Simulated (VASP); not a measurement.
# Tl (Fm-3m) in VASP: further runs

Runs on Tl. Level: PBEsol. Tasks: single point, relaxation of cell and atoms.

All numbers are computed with VASP 6.6.1; they aren't measurements. Logs are shortened: lines on timing, memory, paths and dates and some standing lists are left out, and cuts for length are marked.

## 1. The cell of the first run

Symmetry: Fm-3m, No. 225, cubic system. The conventional cell has a = 4.840 Å, b = 4.840 Å, c = 4.840 Å, α = 90.00°, β = 90.00°, γ = 90.00°. Tl (site symmetry m-3m) has 12 Tl at 3.42 Å within 4.5 Å.

## 2. Single point, PBEsol

INCAR reads:

```
ALGO     = Fast           # electronic algorithm
EDIFF    = 1E-6           # SCF threshold, eV
ENCUT    = 520            # plane-wave cutoff, eV
GGA      = PS             # functional
ISIF     = 2              # what is computed and relaxed
ISMEAR   = 0              # smearing method
LASPH    = T              # aspherical terms in the spheres
LCHARG   = F              # write CHGCAR
LREAL    = F              # projectors in reciprocal space
LWAVE    = F              # write WAVECAR
NBANDS   = 12             # bands
NELM     = 60             # most SCF steps
PREC     = Accurate       # precision mode
SIGMA    = 0.1            # smearing width, eV
```

KPOINTS reads:

```
k-points
0
Gamma
  16 16 16
```

POSCAR reads:

```
Tl
1.0
    0.0000000000      2.4202300065      2.4202300065
    2.4202300065      0.0000000000      2.4202300065
    2.4202300065      2.4202300065      0.0000000000
Tl
1
Direct
    0.0000000000      0.0000000000      0.0000000000
```

Potentials or basis: VASP PAW PBE potentials, release 64 (Tl_d).

On the command line:

```sh
cat potpaw_PBE.64/Tl_d/POTCAR > POTCAR
mpirun -np 1 vasp_std > vasp.out
```

OUTCAR:

```text
EDIFF = 1E-6
   ENCUT = 520
   GGA = PS
   ISIF = 2
   ISMEAR = 0
   LASPH = T
   LREAL = F
   NELM = 60
   PREC = Accurate

 ion  position               nearest neighbor table
   1  0.000  0.000  0.000-

  LATTYP: Found a face centered cubic cell.
 ALAT       =     4.8404600130

  Lattice vectors:

 A1 = (   0.0000000000,   2.4202300065,   2.4202300065)
 A2 = (   2.4202300065,   0.0000000000,   2.4202300065)
 A3 = (   2.4202300065,   2.4202300065,   0.0000000000)

Analysis of symmetry for initial positions (statically):
=====================================================================
 Subroutine PRICEL returns:
 Original cell was already a primitive cell.

 Routine SETGRP: Setting up the symmetry group for a
 face centered cubic supercell.

 Subroutine GETGRP returns: Found 48 space group operations
 (whereof 48 operations were pure point group operations)
 out of a pool of 48 trial point group operations.

The static configuration has the point symmetry O_h .

Analysis of symmetry for dynamics (positions and initial velocities):
=====================================================================
 Subroutine PRICEL returns:
 Original cell was already a primitive cell.

 Routine SETGRP: Setting up the symmetry group for a
 face centered cubic supercell.

 Subroutine GETGRP returns: Found 48 space group operations
 (whereof 48 operations were pure point group operations)
 out of a pool of 48 trial point group operations.

The dynamic configuration has the point symmetry O_h .

 Subroutine INISYM returns: Found 48 space group operations
 (whereof 48 operations are pure point group operations),
 and found     1 'primitive' translations

----------------------------------------------------------------------------------------

                                     Primitive cell

  volume of cell :      28.3531

  direct lattice vectors                    reciprocal lattice vectors
     0.000000000  2.420230007  2.420230007    -0.206591935  0.206591935  0.206591935
     2.420230007  0.000000000  2.420230007     0.206591935 -0.206591935  0.206591935
     2.420230007  2.420230007  0.000000000     0.206591935  0.206591935 -0.206591935

  length of vectors
     3.422722099  3.422722099  3.422722099     0.357827728  0.357827728  0.357827728

  position of ions in fractional coordinates (direct lattice)
     0.000000000  0.000000000  0.000000000

  ion indices of the primitive-cell ions
   primitive index   ion index
                 1           1

[... 84 lines left out ...]
   EMIN   =  10.00;   EMAX   =-10.00  energy-range for DOS
   EFERMI =   0.00;   METHOD = LEGACY
   ISMEAR =     0;   SIGMA  =   0.10  broadening in eV -4-tet -1-fermi 0-gaus
   EFERMI_NEDOS =   21; number of points for ismear=-14 and -15
   IALGO  =     68    algorithm
   IMIX   =      4    mixing-type and parameters
     AMIX     =   0.40;   BMIX     =  1.00
     AMIX_MAG =   1.60;   BMIX_MAG =  1.00
  volume/ion in A,a.u.               =      28.35       191.34
  Fermi-wavevector in a.u.,A,eV,Ry     =   1.262378  2.385548 21.682209  1.593597
  Thomas-Fermi vector in A             =   2.395789
   LORBIT       =      0    0 simple, 1 ext, 2 COOP (PROOUT), +10 PAW based schemes
   GGA     = PS    functional components
   LHFCALC =     F    Hartree Fock is set to
   AEXX    =    0.0000 exact exchange contribution
   IVDW    =     0    specifies the selected vdW correction
   LEPSILON=     F    determine dielectric tensor
   LRPA    =     F    only Hartree local field effects (RPA)
 non-spin polarized calculation
 RMM-DIIS sequential band-by-band and
 Gauss-broadening in eV      SIGMA  =   0.10
  energy-cutoff  :      520.00
  volume of cell :       28.35
 maximum number of plane-waves:       778
 NGX is ok and might be reduce to    28
   NGX = 13   NGY = 13   NGZ = 13

 number of electron      13.0000000 magnetization

 Free energy of the ion-electron system (eV)
  ---------------------------------------------------
  ext. energy  EPLUGINS =         0.00000000
  ---------------------------------------------------
  free energy    TOTEN  =        -2.61791296 eV

  energy without entropy =       -2.61509100  energy(sigma->0) =       -2.61650198

 E-fermi :   6.4552     XC(G=0): -10.4108

 val. band max:        6.4535209795   @ k =  -0.3125   0.1875   0.0000
 cond. band min:       6.4970640584   @ k =  -0.4375   0.3750   0.1250
 fundamental gap:      0.0435430789
 Fermi energy:         6.4551905136

 k-point     1 :       0.0000    0.0000    0.0000
  band No.  band energies     occupation
      1      -5.0825      2.00000
      2      -5.0825      2.00000
      3      -5.0825      2.00000
      4      -4.7966      2.00000
      5      -4.7966      2.00000
      6      -3.6530      2.00000
      7      16.8245      0.00000
      8      16.8245      0.00000
      9      16.8245      0.00000
     10      17.4170      0.00000
     11      20.8777      0.00000
     12      21.6430      0.00000
[... 331 lines left out ...]
 k-point    24 :      -0.0625    0.0625    0.0000
  band No.  band energies     occupation
      1      -5.0943      2.00000
      2      -5.0577      2.00000
      3      -5.0493      2.00000
      4      -4.8132      2.00000
      5      -4.7888      2.00000
      6      -3.4255      2.00000
      7      14.9069      0.00000
      8      15.5876      0.00000
      9      17.0145      0.00000
     10      17.5584      0.00000
     11      20.9300      0.00000
     12      21.6955      0.00000

 [... further k-points ...]

------------------------ aborting loop because EDIFF is reached ----------------------------------------

  FORCE on cell =-STRESS in cart. coord.  units (eV):
  Direction    XX          YY          ZZ          XY          YZ          ZX
  --------------------------------------------------------------------------------------
  -------------------------------------------------------------------------------------
  Total       -0.0239745     -0.0239745     -0.0239745      0.0000000      0.0000000     -0.0000000
  in kB       -1.3547525     -1.3547525     -1.3547525      0.0000000      0.0000000     -0.0000000
  external PRESSURE =      -1.3547525 kB  Pullay stress =       0.0000000 kB

 VOLUME and BASIS-vectors are now :
 -----------------------------------------------------------------------------
  energy-cutoff  :      520.00
  volume of cell :       28.35
      direct lattice vectors                 reciprocal lattice vectors
     0.000000000  2.420230007  2.420230007    -0.206591935  0.206591935  0.206591935
     2.420230007  0.000000000  2.420230007     0.206591935 -0.206591935  0.206591935
     2.420230007  2.420230007  0.000000000     0.206591935  0.206591935 -0.206591935

 POSITION                                       TOTAL-FORCE (eV/Angst)
 -----------------------------------------------------------------------------------
      0.00000      0.00000      0.00000        -0.000000     -0.000000     -0.000000
 -----------------------------------------------------------------------------------
    total drift:                               -0.000000     -0.000000     -0.000000

  FREE ENERGIE OF THE ION-ELECTRON SYSTEM (eV)
  ---------------------------------------------------
  free  energy   TOTEN  =        -2.6179129640 eV

  energy  without entropy=       -2.6150909979  energy(sigma->0) =       -2.61650198
```

stdout:

```text
POSCAR found type information on POSCAR Tl
 POSCAR found :  1 types and       1 ions
 scaLAPACK will be used
 -----------------------------------------------------------------------------
|                                                                             |
|                                                                             |
|     You enforced a specific xc type in the INCAR file but a different       |
|     I HOPE YOU KNOW WHAT YOU ARE DOING!                                     |
|                                                                             |
 -----------------------------------------------------------------------------

 LDA part: xc-table for (Slater+PW92), standard interpolation
 POSCAR, INCAR and KPOINTS ok, starting setup
 FFT: planning ... GRIDC
 FFT: planning ... GRID_SOFT
 FFT: planning ... GRID
 WAVECAR not read
 entering main loop
```

It took 72 s on 1 thread of Intel Xeon 8259CL, shared host; peak memory 0.19 GiB.

Results:

- Free energy: -2.6179 eV
- Pressure: -0.1 GPa

Levels at points of the mesh, in eV from the Fermi level:
```csv
k point,band 4,band 5,band 6,band 7,band 8,band 9
"(0.00, 0.00, 0.00)",-11.25,-11.25,-10.11,10.37,10.37,10.37
"(0.50, 0.00, 0.00)",-11.00,-11.00,-5.30,-2.96,8.28,8.28
"(0.50, 0.50, 0.00)",-10.93,-10.93,-3.57,-1.86,4.07,4.07
```

Caveat: the PAW data sets were made with another functional, which shifts forces and pressure a little; spin-orbit coupling is left out, which moves the levels of the heavy elements.

## 3. Relaxation of cell and atoms, PBEsol

INCAR reads:

```
SYSTEM = Tl
ALGO = Normal ; EDIFF = 1E-6
EDIFFG = -0.01 ; ENCUT = 600
GGA = PS ; IBRION = 2
ISIF = 3 ; ISMEAR = 0
LASPH = .True. ; LCHARG = .False.
LREAL = .False. ; LWAVE = .False.
NELM = 60 ; NSW = 80
PREC = Accurate ; SIGMA = 0.1
```

KPOINTS reads:

```
k-points
0
Gamma
  16 16 16
  0 0 0
```

POSCAR is that of step 2.

Potentials or basis: VASP PAW PBE potentials, release 64 (Tl_d).

On the command line:

```sh
cat potpaw_PBE.64/Tl_d/POTCAR > POTCAR
mpirun -np 1 vasp_std > vasp.out
```

OUTCAR:

```text
SYSTEM = Tl
   EDIFF = 1E-6
   EDIFFG = -0.01
   ENCUT = 600
   GGA = PS
   IBRION = 2
   ISIF = 3
   ISMEAR = 0
   LASPH = .True.
   LREAL = .False.
   NELM = 60
   NSW = 80
   PREC = Accurate

 ion  position               nearest neighbor table
   1  0.000  0.000  0.000-

  LATTYP: Found a face centered cubic cell.
 ALAT       =     4.8404600130

  Lattice vectors:

 A1 = (   0.0000000000,   2.4202300065,   2.4202300065)
 A2 = (   2.4202300065,   0.0000000000,   2.4202300065)
 A3 = (   2.4202300065,   2.4202300065,   0.0000000000)

Analysis of symmetry for initial positions (statically):
=====================================================================
 Subroutine PRICEL returns:
 Original cell was already a primitive cell.

 Routine SETGRP: Setting up the symmetry group for a
 face centered cubic supercell.

 Subroutine GETGRP returns: Found 48 space group operations
 (whereof 48 operations were pure point group operations)
 out of a pool of 48 trial point group operations.

The static configuration has the point symmetry O_h .

[... 211 lines left out ...]
 k-point     1 :       0.0000    0.0000    0.0000
  band No.  band energies     occupation
      1      -5.0609      2.00000
      2      -5.0609      2.00000
      3      -5.0609      2.00000
      4      -4.7732      2.00000
      5      -4.7732      2.00000
      6      -3.6443      2.00000
      7      16.8699      0.00000
      8      16.8699      0.00000
      9      16.8699      0.00000
     10      17.4457      0.00000
[... 287 lines left out ...]
 k-point    24 :      -0.0625    0.0625    0.0000
  band No.  band energies     occupation
      1      -5.0727      2.00000
      2      -5.0359      2.00000
      3      -5.0275      2.00000
      4      -4.7899      2.00000
      5      -4.7654      2.00000
      6      -3.4163      2.00000
      7      14.9499      0.00000
      8      15.6285      0.00000
      9      17.0614      0.00000
     10      17.5912      0.00000

 [... further k-points ...]

------------------------ aborting loop because EDIFF is reached ----------------------------------------

  FORCE on cell =-STRESS in cart. coord.  units (eV):
  Direction    XX          YY          ZZ          XY          YZ          ZX
  --------------------------------------------------------------------------------------
  -------------------------------------------------------------------------------------
  Total        0.0018442      0.0018442      0.0018442      0.0000000     -0.0000000      0.0000000
  in kB        0.1044579      0.1044579      0.1044579      0.0000000     -0.0000000      0.0000000
  external PRESSURE =       0.1044579 kB  Pullay stress =       0.0000000 kB

 VOLUME and BASIS-vectors are now :
 -----------------------------------------------------------------------------
  energy-cutoff  :      600.00
  volume of cell :       28.29
      direct lattice vectors                 reciprocal lattice vectors
    -0.000000000  2.418317125  2.418317125    -0.206755349  0.206755349  0.206755349
     2.418317125  0.000000000  2.418317125     0.206755349 -0.206755349  0.206755349
     2.418317125  2.418317125 -0.000000000     0.206755349  0.206755349 -0.206755349

 POSITION                                       TOTAL-FORCE (eV/Angst)
 -----------------------------------------------------------------------------------
      2.41832      0.00000      2.41832        -0.000000      0.000000     -0.000000
 -----------------------------------------------------------------------------------
    total drift:                                0.000000     -0.000000      0.000000

  FREE ENERGIE OF THE ION-ELECTRON SYSTEM (eV)
  ---------------------------------------------------
  free  energy   TOTEN  =        -2.6179843374 eV

  energy  without entropy=       -2.6151712464  energy(sigma->0) =       -2.61657779

 reached required accuracy - stopping structural energy minimisation
```

CONTCAR:

```text
Tl
   1.00000000000000
    -0.0000000000000000    2.4183171246565736    2.4183171246565736
     2.4183171246565736    0.0000000000000000    2.4183171246565736
     2.4183171246565736    2.4183171246565736   -0.0000000000000000
  Tl
     1
Direct
     0.0000000000000000    1.0000000000000000    0.0000000000000000

  0.00000000E+00  0.00000000E+00  0.00000000E+00
```

Run time: 72 s. Hardware: 1 thread of Intel Xeon 8259CL, shared host; peak memory 0.21 GiB.

Results:

| Property | Result |
| --- | --- |
| Free energy | -2.6180 eV |
| Relaxed volume | 28.29 Å³/atom |
| Relaxed cell | a = 3.420 Å, b = 3.420 Å, c = 3.420 Å, α = 60.00°, β = 60.00°, γ = 60.00° |
| Space group after relaxing (to 0.05 Å) | Fm-3m (No. 225) |
| Energy gained by relaxing | 0.0 meV/atom |
| Ionic steps | 2 |
| Pressure after relaxing | 0.0 GPa |

Final structure:
```cif
data_structure
_symmetry_space_group_name_H-M 'P 1'
_symmetry_Int_Tables_number 1
_cell_length_a 3.4200
_cell_length_b 3.4200
_cell_length_c 3.4200
_cell_angle_alpha 60.000
_cell_angle_beta 60.000
_cell_angle_gamma 60.000
_cell_volume 28.29
loop_
_atom_site_label
_atom_site_type_symbol
_atom_site_fract_x
_atom_site_fract_y
_atom_site_fract_z
_atom_site_occupancy
Tl1 Tl 0.00000 0.00000 0.00000 1
```

Caveat: the PAW data sets were made with another functional, which shifts forces and pressure a little; spin-orbit coupling is left out, which moves the levels of the heavy elements.
